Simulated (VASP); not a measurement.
**HfN4C7H20: single point with PBE**

HfN4C7H20, in a box:

```
Hf N C H
1.0
    17.00000    0.00000    0.00000
     0.00000   17.00000    0.00000
     0.00000    0.00000   17.00000
Hf N C H
1 4 7 20
Direct
  0.48544 0.48792 0.51423
  0.55794 0.56206 0.57609
  0.55434 0.41596 0.44605
  0.41440 0.55020 0.44042
  0.41707 0.41963 0.58478
  0.61361 0.52514 0.62955
  0.56376 0.64708 0.57741
  0.53622 0.33492 0.42570
  0.63079 0.43939 0.41567
  0.40584 0.54992 0.35558
  0.36107 0.60539 0.47839
  0.37293 0.38458 0.63269
  0.60950 0.46044 0.62637
  0.67515 0.54110 0.61534
  0.60293 0.54200 0.69153
  0.62324 0.66746 0.56018
  0.52139 0.67360 0.53642
  0.55196 0.67135 0.63675
  0.47928 0.31726 0.45064
  0.53337 0.32638 0.36116
  0.58142 0.29370 0.44828
  0.67854 0.40106 0.43806
  0.63287 0.43615 0.35062
  0.64477 0.50019 0.43274
  0.44683 0.50768 0.32904
  0.34545 0.53341 0.33762
  0.41787 0.60860 0.32995
  0.37163 0.66674 0.45919
  0.29874 0.59144 0.46575
  0.36810 0.60387 0.54292
  0.33868 0.41563 0.67889
  0.36489 0.31975 0.63196
```

```
Program             : VASP 6.6.1
Task                : single point
Functional          : PBE
Potentials or basis : VASP PAW PBE potentials, release 64 (Hf_pv, N, C, H)
Cutoff              : 520 eV
k mesh              : 1 × 1 × 1
Occupations         : gaussian, width 0.02 eV
Spin                : no spin polarisation
```

- Largest force: 0.163 eV/Å
- Gap between the frontier levels: 2.49 eV

Forces in eV/Å, atoms in the order of the input:
```
Hf   0.015  0.003 -0.010
N   -0.078 -0.063 -0.067
N   -0.073  0.070  0.066
N    0.067 -0.067  0.063
N    0.097  0.087 -0.097
C    0.011 -0.018  0.015
C   -0.012  0.025 -0.012
C   -0.023 -0.027 -0.005
C    0.021  0.012 -0.007
C    0.009  0.008 -0.033
C   -0.007  0.018  0.023
C   -0.053 -0.029  0.043
H   -0.004 -0.031  0.002
H    0.032  0.008 -0.008
H   -0.002  0.005  0.030
H    0.013  0.008 -0.003
H   -0.008  0.007 -0.009
H   -0.002  0.008  0.016
H   -0.018 -0.008  0.007
H    0.000 -0.005 -0.019
H    0.012 -0.017  0.006
H    0.019 -0.013  0.007
H    0.003  0.000 -0.020
H    0.007  0.024  0.005
H    0.013 -0.012 -0.010
H   -0.020 -0.006 -0.007
H    0.004  0.017 -0.011
H    0.003  0.020 -0.001
H   -0.021 -0.006 -0.003
H    0.002  0.001  0.025
H   -0.003  0.002  0.011
H   -0.003 -0.020  0.006
```

Levels at points of the mesh, in eV from the valence-band top:
```
           k point  band 37  band 38  band 39  band 40  band 41  band 42
(0.00, 0.00, 0.00)    -0.44    -0.15     0.00     2.49     3.79     4.03
```

It took 21 min on 1 thread of Intel(R) Xeon(R) Platinum 8259CL CPU @ 2.50GHz (Skylake/Cascade Lake), with other jobs on the host, peak memory 3 GiB.

Caveat: spin-orbit coupling is left out, which moves the levels of the heavy elements.
